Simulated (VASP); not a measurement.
Ta6H, 7 atoms in the cell. The cell holds a slab with vacuum, 7 atoms: a = 4.694 Å, b = 4.694 Å, c = 19.988 Å, α = 90.00°, β = 90.00°, γ = 120.00°. 

```yaml
Program: VASP 6.6.1
Task: single point
Functional: PBE
Potentials_or_basis: VASP PAW PBE potentials, release 64 (Ta_pv, H)
Cutoff: 520 eV
k_mesh: 6 × 6 × 1
Occupations: gaussian, width 0.1 eV
Spin: no spin polarisation
Dipole_correction: yes
Further_INCAR_settings: ALGO = Normal; EDIFF = 1e-07; NBANDS = 42
```

Potentials or basis: VASP PAW PBE potentials, release 64 (Ta_pv, H).

Command:

```bash
$ cat potpaw_PBE.64/Ta_pv/POTCAR potpaw_PBE.64/H/POTCAR > POTCAR
$ mpirun -np 1 vasp_std > vasp.out
```

Hardware: 1 thread of Intel(R) Xeon(R) Platinum 8488C (Sapphire Rapids), with other jobs on the host.

How long does it take, and how much memory?

Wall time 5.3 min on 1 thread of Intel(R) Xeon(R) Platinum 8488C (Sapphire Rapids), on a shared host, peak memory 0.55 GiB. Counts: scf iterations 33, k points 13.
